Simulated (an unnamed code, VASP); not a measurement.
One calculation of Ga, two programs

```
CELL_PARAMETERS angstrom
1.49065 -4.07950 0.02615
1.40935 4.05050 -0.05515
-0.03170 -0.03170 3.17000
ATOMIC_POSITIONS crystal
Ga 0.86700 0.13300 0.25000
Ga 0.13300 0.86700 0.75000
```

Change from the starting cell: equal xy, yz and zx shear strains of -2 %, PAW files.

Alike in both runs: task electric field gradients; functional PBE; k mesh 15 × 15 × 13; occupations fermi-dirac, width 0.05 eV; no spin polarisation.

|  | VASP | unnamed code |
| --- | --- | --- |
| version | VASP 6.6.1 | unnamed code |
| potentials or method | VASP PAW PBE potentials, release 64 (Ga_d) | PAW with the unnamed code's default frozen-core files, scalar-relativistic |
| plane-wave cutoff (eV) | 520 | 420 |
| valence electrons in the cell | 26 | 26 |

```csv
,VASP,unnamed code,unnamed code less VASP
pressure (GPa),1.7,1.6,-0.11
"traceless stress, the component that is largest in VASP (GPa)",-1.79,-1.77,+0.018
rms of the force components (eV/Å),0.115,0.114,-0.0006
size of Vzz on the site where it differs most (V/Å²),25.1,26.5,+1.40
```

Atom by atom the forces differ by 0.001 eV/Å (rms over components).

Run times:

|  | VASP | unnamed code |
| --- | --- | --- |
| wall time | not given | 70 s |
| run on | 4 cores (one MPI rank each) | 1 thread |
| processor | virtual AMD Turin | Arm Neoverse V2 |
| launch command | `mpirun -np 4 vasp_std > vasp.out` | `dft run input.yaml --threads 1 --pin off --max-ram 2048MiB --backend cpu --events-out ev --progress --plain --runs-dir out` |

Each run was timed once on a shared host, so it is rough. A run may also have computed things that aren't shown. The unnamed code was a development build. These times show the scale of the cost.
